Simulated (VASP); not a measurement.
# CsPbBr3 (Pm-3m) in VASP: single point with PBEsol

Aim: the single point of CsPbBr3 with PBEsol.

All numbers are computed with VASP 6.6.1; they aren't measurements. Logs are shortened: lines on timing, memory, paths and dates and some standing lists are left out, and cuts for length are marked.

## (1) The cell of the first run

It takes space group Pm-3m (No. 221, cubic). Conventional cell: a = 5.780 Å, b = 5.780 Å, c = 5.780 Å, α = 90.00°, β = 90.00°, γ = 90.00°. Within 3.8 Å of Pb (site symmetry m-3m) lie 6 Br at 2.89 Å. Within 3.8 Å of Br (site symmetry 4/mmm) lie 2 Pb at 2.89 Å. Cs (site symmetry m-3m) has 12 Br at 4.09 Å and 8 Pb at 5.01 Å within 5.4 Å.

## (2) Single point, PBEsol

INCAR reads:

```
SYSTEM = CsPbBr3
PREC = Accurate
ENCUT = 500
EDIFF = 1E-6
ISMEAR = 1
SIGMA = 0.0634
LREAL = .FALSE.
LASPH = .TRUE.
NELM = 120
ALGO = Normal
ISIF = 2
LWAVE = .FALSE.
LCHARG = .FALSE.
GGA = PS
NBANDS = 30
GGA_COMPAT = .FALSE.
```

KPOINTS reads:

```
Automatic mesh
0
G
  5 5 5
  0 0 0
```

POSCAR reads:

```
CsPbBr3
1.0
    5.7803580000      0.0000000000      0.0000000000
    0.0000000000      5.7803580000      0.0000000000
    0.0000000000      0.0000000000      5.7803580000
Pb Br Cs
1 3 1
Direct
    0.5000000000      0.5000000000      0.5000000000
    0.0000000000      0.5000000000      0.5000000000
    0.5000000000      0.0000000000      0.5000000000
    0.5000000000      0.5000000000      0.0000000000
    0.0000000000      0.0000000000      0.0000000000
```

Potentials or basis: VASP PAW PBE potentials, release 64 (Pb_d, Br, Cs_sv).

Started as:

```
$ cat potpaw_PBE.64/Pb_d/POTCAR potpaw_PBE.64/Br/POTCAR potpaw_PBE.64/Cs_sv/POTCAR > POTCAR
$ mpirun -np 1 vasp_std > vasp.out
```

OUTCAR:

```text
SYSTEM = CsPbBr3
   PREC = Accurate
   ENCUT = 500
   EDIFF = 1E-6
   ISMEAR = 1
   LREAL = .FALSE.
   LASPH = .TRUE.
   NELM = 120
   ISIF = 2
   GGA = PS

 ion  position               nearest neighbor table
   1  0.500  0.500  0.500-   2 2.89   3 2.89   4 2.89   4 2.89   3 2.89   2 2.89
   2  0.000  0.500  0.500-   1 2.89   1 2.89
   3  0.500  0.000  0.500-   1 2.89   1 2.89
   4  0.500  0.500  0.000-   1 2.89   1 2.89
   5  0.000  0.000  0.000-

  LATTYP: Found a simple cubic cell.
 ALAT       =     5.7803580000

  Lattice vectors:

 A1 = (   5.7803580000,   0.0000000000,   0.0000000000)
 A2 = (   0.0000000000,   5.7803580000,   0.0000000000)
 A3 = (   0.0000000000,   0.0000000000,   5.7803580000)

Analysis of symmetry for initial positions (statically):
=====================================================================
 Subroutine PRICEL returns:
 Original cell was already a primitive cell.

 Routine SETGRP: Setting up the symmetry group for a
 simple cubic supercell.

 Subroutine GETGRP returns: Found 48 space group operations
 (whereof 48 operations were pure point group operations)
 out of a pool of 48 trial point group operations.

The static configuration has the point symmetry O_h .

Analysis of symmetry for dynamics (positions and initial velocities):
=====================================================================
 Subroutine PRICEL returns:
 Original cell was already a primitive cell.

 Routine SETGRP: Setting up the symmetry group for a
 simple cubic supercell.

 Subroutine GETGRP returns: Found 48 space group operations
 (whereof 48 operations were pure point group operations)
 out of a pool of 48 trial point group operations.

The dynamic configuration has the point symmetry O_h .

 Subroutine INISYM returns: Found 48 space group operations
 (whereof 48 operations are pure point group operations),
 and found     1 'primitive' translations

----------------------------------------------------------------------------------------

                                     Primitive cell

  volume of cell :     193.1364

  direct lattice vectors                    reciprocal lattice vectors
     5.780358000  0.000000000  0.000000000     0.172999665  0.000000000  0.000000000
     0.000000000  5.780358000  0.000000000     0.000000000  0.172999665  0.000000000
     0.000000000  0.000000000  5.780358000     0.000000000  0.000000000  0.172999665

  length of vectors
     5.780358000  5.780358000  5.780358000     0.172999665  0.172999665  0.172999665

  position of ions in fractional coordinates (direct lattice)
     0.500000000  0.500000000  0.500000000
     0.000000000  0.500000000  0.500000000
     0.500000000  0.000000000  0.500000000
     0.500000000  0.500000000  0.000000000
     0.000000000  0.000000000  0.000000000

  ion indices of the primitive-cell ions
   primitive index   ion index
                 1           1
                 2           2
                 3           3
                 4           4
                 5           5

----------------------------------------------------------------------------------------

 KPOINTS: Automatic mesh

Automatic generation of k-mesh.
 Grid dimensions read from file:
 generate k-points for:    5    5    5

 Generating k-lattice:

  Cartesian coordinates                     Fractional coordinates (reciprocal lattice)
     0.034599933  0.000000000  0.000000000     0.200000000  0.000000000  0.000000000
     0.000000000  0.034599933  0.000000000     0.000000000  0.200000000  0.000000000
     0.000000000  0.000000000  0.034599933     0.000000000  0.000000000  0.200000000

  Length of vectors
     0.034599933  0.034599933  0.034599933

  Shift w.r.t. Gamma in fractional coordinates (k-lattice)
     0.000000000  0.000000000  0.000000000

 Subroutine IBZKPT returns following result:
 ===========================================

 Found     10 irreducible k-points:

 Following reciprocal coordinates:
            Coordinates               Weight
  0.000000  0.000000  0.000000      1.000000
  0.200000  0.000000  0.000000      6.000000
  0.400000  0.000000  0.000000      6.000000
  0.200000  0.200000  0.000000     12.000000
  0.400000  0.200000  0.000000     24.000000
  0.400000  0.400000  0.000000     12.000000
  0.200000  0.200000  0.200000      8.000000
  0.400000  0.200000  0.200000     24.000000
  0.400000  0.400000  0.200000     24.000000
  0.400000  0.400000  0.400000      8.000000
   k-points           NKPTS =     10   k-points in BZ     NKDIM =     10   number of bands    NBANDS=     30
   number of dos      NEDOS =    301   number of ions     NIONS =      5
   total plane-waves  NPLWV =  74088
   dimension x,y,z NGX =    42 NGY =   42 NGZ =   42
   dimension x,y,z NGXF=    84 NGYF=   84 NGZF=   84
   ions per type =               1   3   1
   NGX,Y,Z   is equivalent  to a cutoff of  12.08, 12.08, 12.08 a.u.
   NGXF,Y,Z  is equivalent  to a cutoff of  24.16, 24.16, 24.16 a.u.
 SYSTEM =  CsPbBr3
   PREC   = accura    normal or accurate (medium, high low for compatibility)
   ISTART =      0    job   : 0-new  1-cont  2-samecut
   ICHARG =      2    charge: 1-file 2-atom 10-const
   ISPIN  =      1    spin polarized calculation?
   LNONCOLLINEAR =      F non collinear calculations
   LSORBIT =      F    spin-orbit coupling
   LASPH  =      T    aspherical Exc in radial PAW
   ENCUT  =  500.0 eV  36.75 Ry    6.06 a.u.  10.54 10.54 10.54*2*pi/ulx,y,z
   NELM   =    120;   NELMIN=  2; NELMDL= -5     # of ELM steps
   EDIFF  = 0.1E-05   stopping-criterion for ELM
   LREAL  =      F    real-space projection
   EDIFFG = 0.1E-04   stopping-criterion for IOM
   NSW    =      0    number of steps for IOM
   IBRION =     -1    ionic relax: 0-MD 1-quasi-New 2-CG
   NFREE  =      0    steps in history (QN), initial steepest desc. (CG)
   ISIF   =      2    stress and relaxation
   ISYM   =      2    0-nonsym 1-usesym 2-fastsym
   POTIM  = 0.5000    time-step for ionic-motion
   TEBEG  =    0.0;   TEEND  =   0.0 temperature during run
   PSTRESS=    0.0 pullay stress
   NELECT =      44.0000    total number of electrons
   NUPDOWN=      -1.0000    fix difference up-down
   EMIN   =  10.00;   EMAX   =-10.00  energy-range for DOS
   EFERMI =   0.00;   METHOD = LEGACY
   ISMEAR =     1;   SIGMA  =   0.06  broadening in eV -4-tet -1-fermi 0-gaus
   EFERMI_NEDOS =   21; number of points for ismear=-14 and -15
   IALGO  =     38    algorithm
   IMIX   =      4    mixing-type and parameters
     AMIX     =   0.40;   BMIX     =  1.00
     AMIX_MAG =   1.60;   BMIX_MAG =  1.00
  volume/ion in A,a.u.               =      38.63       260.67
  Fermi-wavevector in a.u.,A,eV,Ry     =   0.999856  1.889455 13.601920  0.999713
  Thomas-Fermi vector in A             =   2.132174
   LORBIT       =      0    0 simple, 1 ext, 2 COOP (PROOUT), +10 PAW based schemes
   GGA     = PS    functional components
   LHFCALC =     F    Hartree Fock is set to
   AEXX    =    0.0000 exact exchange contribution
   IVDW    =     0    specifies the selected vdW correction
   LEPSILON=     F    determine dielectric tensor
   LRPA    =     F    only Hartree local field effects (RPA)
 non-spin polarized calculation
 Methfessel and Paxton  Order N= 1 SIGMA  =   0.06
  energy-cutoff  :      500.00
  volume of cell :      193.14
 maximum number of plane-waves:      4945
 NGX is ok and might be reduce to    42

 number of electron      44.0000000 magnetization

 Free energy of the ion-electron system (eV)
  ---------------------------------------------------
  ext. energy  EPLUGINS =         0.00000000
  ---------------------------------------------------
  free energy    TOTEN  =       -16.79275227 eV

  energy without entropy =      -16.79298753  energy(sigma->0) =      -16.79283069

 E-fermi :   1.0693     XC(G=0):  -8.0215

 val. band max:        1.0159537918   @ k =   0.4000   0.4000   0.4000
 cond. band min:       3.5129776975   @ k =   0.4000   0.4000   0.4000
 fundamental gap:      2.4970239058
 Fermi energy:         1.0693291244

 k-point     1 :       0.0000    0.0000    0.0000
  band No.  band energies     occupation
      1     -19.9154      2.00000
      2     -15.2749      2.00000
      3     -15.2749      2.00000
      4     -15.0485      2.00000
      5     -15.0485      2.00000
      6     -15.0485      2.00000
[... 22 lines left out ...]
     29       7.8217      0.00000
     30       7.8217      0.00000

 k-point     2 :       0.2000    0.0000    0.0000
  band No.  band energies     occupation
      1     -19.9149      2.00000
      2     -15.2748      2.00000
      3     -15.2452      2.00000
      4     -15.0490      2.00000
      5     -15.0490      2.00000
      6     -15.0485      2.00000
[... 22 lines left out ...]
     29       6.5485      0.00000
     30       7.6966      0.00000

 k-point     3 :       0.4000    0.0000    0.0000
  band No.  band energies     occupation
      1     -19.9141      2.00000
      2     -15.2747      2.00000
      3     -15.1957      2.00000
      4     -15.0498      2.00000
      5     -15.0498      2.00000
      6     -15.0484      2.00000
[... 22 lines left out ...]
     29       6.9188      0.00000
     30       7.8126      0.00000

 k-point     4 :       0.2000    0.2000    0.0000
  band No.  band energies     occupation
      1     -19.9144      2.00000
      2     -15.2603      2.00000
      3     -15.2289      2.00000
      4     -15.0495      2.00000
      5     -15.0490      2.00000
      6     -15.0490      2.00000
[... 154 lines left out ...]
     29       7.3947      0.00000
     30       7.5642      0.00000

 k-point     9 :       0.4000    0.4000    0.2000
  band No.  band energies     occupation
      1     -19.9125      2.00000
      2     -15.2035      2.00000
      3     -15.1449      2.00000
      4     -15.0510      2.00000
      5     -15.0502      2.00000
      6     -15.0502      2.00000
[... 22 lines left out ...]
     29       7.1960      0.00000
     30       7.4310      0.00000

 k-point    10 :       0.4000    0.4000    0.4000
  band No.  band energies     occupation
      1     -19.9119      2.00000
      2     -15.1449      2.00000
      3     -15.1449      2.00000
      4     -15.0510      2.00000
      5     -15.0510      2.00000
      6     -15.0510      2.00000
[... 22 lines left out ...]
     29       6.7915      0.00000
     30       7.7999      0.00000

------------------------ aborting loop because EDIFF is reached ----------------------------------------

  FORCE on cell =-STRESS in cart. coord.  units (eV):
  Direction    XX          YY          ZZ          XY          YZ          ZX
  --------------------------------------------------------------------------------------
  -------------------------------------------------------------------------------------
  Total        1.2686829      1.2686829      1.2686829      0.0000000      0.0000000      0.0000000
  in kB       10.5244508     10.5244508     10.5244508      0.0000000      0.0000000      0.0000000
  external PRESSURE =      10.5244508 kB  Pullay stress =       0.0000000 kB

 VOLUME and BASIS-vectors are now :
 -----------------------------------------------------------------------------
  energy-cutoff  :      500.00
  volume of cell :      193.14
      direct lattice vectors                 reciprocal lattice vectors
     5.780358000  0.000000000  0.000000000     0.172999665  0.000000000  0.000000000
     0.000000000  5.780358000  0.000000000     0.000000000  0.172999665  0.000000000
     0.000000000  0.000000000  5.780358000     0.000000000  0.000000000  0.172999665

 POSITION                                       TOTAL-FORCE (eV/Angst)
 -----------------------------------------------------------------------------------
      2.89018      2.89018      2.89018         0.000000      0.000000      0.000000
      0.00000      2.89018      2.89018         0.000000      0.000000      0.000000
      2.89018      0.00000      2.89018         0.000000      0.000000      0.000000
      2.89018      2.89018      0.00000         0.000000      0.000000      0.000000
      0.00000      0.00000      0.00000         0.000000      0.000000      0.000000
 -----------------------------------------------------------------------------------
    total drift:                                0.000000     -0.000000     -0.000000

  FREE ENERGIE OF THE ION-ELECTRON SYSTEM (eV)
  ---------------------------------------------------
  free  energy   TOTEN  =       -16.7927522746 eV

  energy  without entropy=      -16.7929875304  energy(sigma->0) =      -16.79283069
```

Wall time 84 s (1 thread of Intel Xeon 8481C, shared host); peak memory 0.28 GiB.

What came out:

| Item | Value |
| --- | --- |
| Free energy | -16.7928 eV |
| Pressure | 1.1 GPa |
| Band gap on the k mesh | 2.50 eV |

Caveat: the PAW data sets were made with another functional, which shifts forces and pressure a little; spin-orbit coupling is left out, which moves the levels of the heavy elements; an odd mesh through Γ misses points on the zone boundary, where band edges can lie.
